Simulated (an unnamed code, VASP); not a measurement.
## GaN in VASP and in the unnamed code

POSCAR

```
GaN
1.0
   -3.1799996605      0.0000000000      0.0000000000
   -1.5899998302     -2.7539604900      0.0000000000
    0.0000000000      0.0000000000     13.3320000000
Ga N
4 4
Direct
    0.3333333333      0.3333333333      0.5085789829
    0.3333333333      0.3333333333      0.1210902340
    0.6666666667      0.6666666667      0.7023233573
    0.6666666667      0.6666666667      0.3148346085
    0.3333333333      0.3333333333      0.6538872637
    0.3333333333      0.3333333333      0.2663985149
    0.6666666667      0.6666666667      0.0726541404
    0.6666666667      0.6666666667      0.4601428893
```

File INCAR.step1:

```
PREC     = Accurate       # precision mode
ENCUT    = 520            # plane-wave cutoff, eV
ISMEAR   = 0              # smearing method
SIGMA    = 0.05           # smearing width, eV
LREAL    = False          # projectors in reciprocal space
LASPH    = True           # aspherical terms in the spheres
NELM     = 100            # most SCF steps
NBANDS   = 46             # bands
GGA      = PE             # functional
ALGO     = Normal         # electronic algorithm
EDIFF    = 1E-4           # SCF threshold, eV
LWAVE    = True           # write WAVECAR
LCHARG   = False          # write CHGCAR
```

Contents of INCAR.step2:

```
PREC     = Accurate       # precision mode
ENCUT    = 520            # plane-wave cutoff, eV
EDIFF    = 1E-7           # SCF threshold, eV
ISMEAR   = 0              # smearing method
SIGMA    = 0.05           # smearing width, eV
LREAL    = False          # projectors in reciprocal space
LASPH    = True           # aspherical terms in the spheres
NELM     = 100            # most SCF steps
ALGO     = Normal         # electronic algorithm
ISIF     = 2              # what is computed and relaxed
LWAVE    = False          # write WAVECAR
LCHARG   = False          # write CHGCAR
METAGGA  = R2SCAN         # meta-GGA
LMIXTAU  = True         
NBANDS   = 46             # bands
ISTART   = 1
```

The input KPOINTS:

```
regular mesh
0
Gamma
  10 10 3
```

Input for the unnamed code:

```yaml
crystal:
  lattice:
    - [-3.1799996605, 0.0, 0.0]
    - [-1.5899998302, -2.75396049, 0.0]
    - [0.0, 0.0, 13.332]
  atoms:
    - { symbol: Ga, position: [0.3333333333, 0.3333333333, 0.5085789829] }
    - { symbol: Ga, position: [0.3333333333, 0.3333333333, 0.121090234] }
    - { symbol: Ga, position: [0.6666666667, 0.6666666667, 0.7023233573] }
    - { symbol: Ga, position: [0.6666666667, 0.6666666667, 0.3148346085] }
    - { symbol: "N", position: [0.3333333333, 0.3333333333, 0.6538872637] }
    - { symbol: "N", position: [0.3333333333, 0.3333333333, 0.2663985149] }
    - { symbol: "N", position: [0.6666666667, 0.6666666667, 0.0726541404] }
    - { symbol: "N", position: [0.6666666667, 0.6666666667, 0.4601428893] }
basis:
  ecutwfc: 500
kpoints:
  mp_grid: { grid: [10, 10, 3] }
hamiltonian:
  xc: r2scan
scf:
  occupations: { method: gaussian, width: 0.05 }
output:
  forces: true
  stress: true
  eigenvalues: true
```

Alike in both runs: task single point; functional r2SCAN; k mesh 10 × 10 × 3; occupations gaussian, width 0.05 eV; no spin polarisation.

|  | VASP | unnamed code |
| --- | --- | --- |
| version | VASP 6.6.1 | unnamed code |
| potentials or method | VASP PAW PBE potentials, release 64 (Ga_d, N), cutoff 520 eV | scalar-relativistic, plane waves, PAW |
| valence electrons in the cell | 72 | 72 |

|  | VASP | unnamed code | unnamed code less VASP |
| --- | --- | --- | --- |
| gap on the k mesh at the Fermi level (eV) | none | none | - |
| pressure (GPa) | 0.6 | -0.2 | -0.85 |
| traceless stress, the component that is largest in VASP (GPa) | 2.44 | 2.63 | +0.187 |
| rms of the force components (eV/Å) | 0.782 | 0.787 | +0.0046 |

VASP's potentials were made for PBE, not for r2SCAN. Atom by atom the forces differ by 0.019 eV/Å (rms over components). A gap of «none» marks a metal or a gap that the smearing closes.

Run times:

- unnamed code: 21 s of wall time on 2 threads of a virtual AMD Turin (Zen 5), started by `dft run input.yaml --threads 2 --pin off --max-ram 5120MiB --backend cpu --events-out ev --progress --plain --runs-dir out`.

Each time is that of a single run on a host shared with other jobs, which can slow it. A run may also have computed things that aren't shown. The unnamed code was a development build.
